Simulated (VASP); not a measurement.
The system is AlGaAs2.

```
CELL_PARAMETERS angstrom
1.85843 1.07296 6.23564
-1.85843 1.07296 6.23564
0.00000 -2.14593 6.23564
ATOMIC_POSITIONS crystal
Al 0.00000 0.00000 0.00000
Ga 0.50000 0.50000 0.50000
As 0.25225 0.25225 0.25225
As 0.74775 0.74775 0.74775
```

Base run:

```yaml
Program: VASP 6.6.1
Functional: r2SCAN
Potentials_or_basis: VASP PAW PBE potentials, release 64 (Al, Ga_d, As)
Cutoff: 550 eV
k_mesh: 6 × 6 × 6
Occupations: fermi-dirac, width 0.02 eV
Spin: no spin polarisation
```

Its results: band gap on the k mesh zero (bands 13 and 14 overlap by 1.26 eV); pressure 0.1 GPa; largest force 0.021 eV/Å.

Q: The run is repeated on the same cell with these changes: functional from r2SCAN to PBE; cutoff from 550 eV to 500 eV. What comes out?

A: Band gap on the k mesh zero (bands 13 and 14 overlap by 1.39 eV); pressure 2.6 GPa; largest force 0.036 eV/Å.

Caveats: the PAW data sets were made with another functional, which shifts forces and pressure a little (at least some runs).

Wall times with 4 atoms in the input: PBE single point, 64 s; r2SCAN single point, 8.6 min. They ran on one MPI rank of Intel Xeon 8481C. Launch command: `mpirun -np 1 vasp_std > vasp.out`. The times give a sense of scale, and aren't a controlled comparison. The hosts were shared with other jobs.
